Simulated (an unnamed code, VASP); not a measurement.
# Two plane-wave programs on NaI

```xyz
2
Lattice="0.0000 3.2364 3.2364 3.3578 0.0000 3.2364 3.3578 3.2364 0.0000" Properties=species:S:1:pos:R:3 pbc="T T T"
Na    0.0000    0.0000    0.0000
I     3.3578    3.2364    3.2364
```

Change from the starting cell: strain +0.0375 x Voigt [1, 0, 0, 0, 0, 0], atoms carried along.

Alike in both runs: task single point; functional PBE; k mesh 6 × 6 × 6; occupations gaussian, width 0.05 eV; no spin polarisation.

|  | VASP | unnamed code |
| --- | --- | --- |
| version | VASP 6.6.1 | unnamed code |
| potentials or method | VASP PAW PBE potentials, release 64 (Na_pv, I) | scalar-relativistic, plane waves, PAW |
| plane-wave cutoff (eV) | 500 | 420 |
| valence electrons in the cell | 14 | 26 |

```tsv
	VASP	unnamed code	unnamed code less VASP
gap on the k mesh at the Fermi level (eV)	3.52	3.53	+0.003
least direct gap on the mesh (eV)	3.52	3.53	+0.003
pressure (GPa)	-0.1	-0.1	0.00
traceless stress, the component that is largest in VASP (GPa)	-0.47	-0.47	+0.003
```

VASP's potentials hold 14 valence electrons a cell and the unnamed code's 26, so a difference there can come from the potentials and not from the codes.

Spin-orbit coupling is off throughout.

How long it took:

|  | VASP | unnamed code |
| --- | --- | --- |
| wall time | not given | 2.5 s |
| run on | 1 core | 1 thread |
| processor | Intel Xeon 8259CL | Arm Neoverse V2 |
| launch command | `mpirun -np 1 vasp_std > vasp.out` | `dft run input.yaml --threads 1 --pin off --max-ram 2560MiB --backend cpu --events-out ev --progress --plain --runs-dir out` |

Each time is that of a single run on a host shared with other jobs, which can slow it. A time includes anything else that the run computed. The unnamed code was a development build.
